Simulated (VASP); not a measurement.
Input of a VASP 6.6.1 run:

The input INCAR:

```
ALGO = Normal ; EDIFF = 1E-6
ENCUT = 520 ; GGA = PS
ISIF = 2 ; ISMEAR = 0
LASPH = T ; LCHARG = T
LELF = T ; LREAL = F
LVHAR = T ; LWAVE = F
NBANDS = 24 ; NELM = 100
PREC = Accurate ; SIGMA = 0.05
```

File KPOINTS:

```
k-points
0
Gamma
  4 4 4
```

POSCAR

```
AcP
1.0
    4.9770461102      0.0000000000      0.0000000000
   -2.4885230550      4.3102483673      0.0000000000
    0.0000000000      0.0000000000      6.9367838021
Ac P
2 2
Direct
    0.3333333333      0.6666666667      0.2500000000
    0.6666666667      0.3333333333      0.7500000000
    0.0000000000      0.0000000000      0.0000000000
    0.0000000000      0.0000000000      0.5000000000
```

Potentials or basis: VASP PAW PBE potentials, release 64 (Ac, P).

Launch:

```console
$ cat potpaw_PBE.64/Ac/POTCAR potpaw_PBE.64/P/POTCAR > POTCAR
$ mpirun -np 1 vasp_std > vasp.out
```

(1) What does it give for the band gap on the k mesh?

(2) Predict the pressure.

## Answers

(1) 0.14 eV (least direct gap 0.39 eV).

(2) -10.5 GPa.

Caveat: the stress differs along the axes, from -13 to -5 GPa; the PAW data sets were made with another functional, which shifts forces and pressure a little; spin-orbit coupling is left out, which moves the levels of the heavy elements.

Time and hardware: the PBEsol single point behind this (4 atoms in its input) took 27 s on one MPI rank of AMD EPYC 9R45 (Zen 5). The host was shared with other jobs, which can slow a run.
